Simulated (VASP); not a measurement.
A run of VASP 6.6.1 is set up as follows.

Contents of INCAR:

```
  PREC = Accurate
  ENCUT = 550
  EDIFF = 1E-8
  ISMEAR = 1
  SIGMA = 0.05
  LREAL = F
  LASPH = T
  NELM = 120
  ALGO = Normal
  ISIF = 3
  LWAVE = F
  LCHARG = F
  METAGGA = R2SCAN
  LMIXTAU = T
  LUSE_VDW = T
  IVDW_NL = 2
  BPARAM = 11.95
  CPARAM = 0.0093
  IBRION = 6
  NFREE = 2
  POTIM = 0.015
  NSW = 1
  GGA_COMPAT = F
```

Contents of KPOINTS:

```
regular mesh
0
Gamma
  5 5 5
```

The input POSCAR:

```
InAs
1.0
    0.0000000000      3.1619270700      3.1619270700
    3.1619270700      0.0000000000      3.1619270700
    3.1619270700      3.1619270700      0.0000000000
In As
1 1
Direct
    0.0000000000      0.0000000000      0.0000000000
    0.2500000000      0.2500000000      0.2500000000
```

Potentials or basis: VASP PAW PBE potentials, release 64 (In_d, As).

Launch:

```console
$ cat potpaw_PBE.64/In_d/POTCAR potpaw_PBE.64/As/POTCAR > POTCAR
$ mpirun -np 1 vasp_std > vasp.out
```

Q: What does it give for the elastic constants C11, C12, C44?

A: 54, 24, 26 GPa.

Q: Estimate the Voigt bulk modulus.

A: 34 GPa.

Q: Predict the highest phonon frequency at Γ, LO-TO splitting left out.

A: 159 cm⁻¹.

Clamped-ion elastic tensor (GPa):
```
54 24 24  0  0  0
24 54 24  0  0  0
24 24 54  0  0  0
 0  0  0 38  0  0
 0  0  0  0 38  0
 0  0  0  0  0 38
```

Pressure term: the cell is under a tension of 5.1 GPa (a pressure of −5.1 GPa), the mean of the first three numbers on OUTCAR's first "in kB" line. VASP's IBRION = 6 tables leave the pressure out of the nine constants of the upper-left block (C11, C12, …, C33). This is a convention, and it matters only for a stressed cell: the moduli and the test of stability need the slopes of stress against strain, which include it. So 5.1 GPa was taken from those nine, and the others, such as C44, are unchanged. That makes C11 54 GPa in place of 59, and the Voigt bulk modulus 34 GPa in place of 39.

Caveat: the cell is under stress, which shifts elastic constants; the PAW data sets were made with another functional, which shifts forces and pressure a little.

The VASP run behind this (2 atoms in its input) took 34 min on one MPI rank of Intel Xeon 6975P-C (Granite Rapids). The host was shared, so the time is rough.
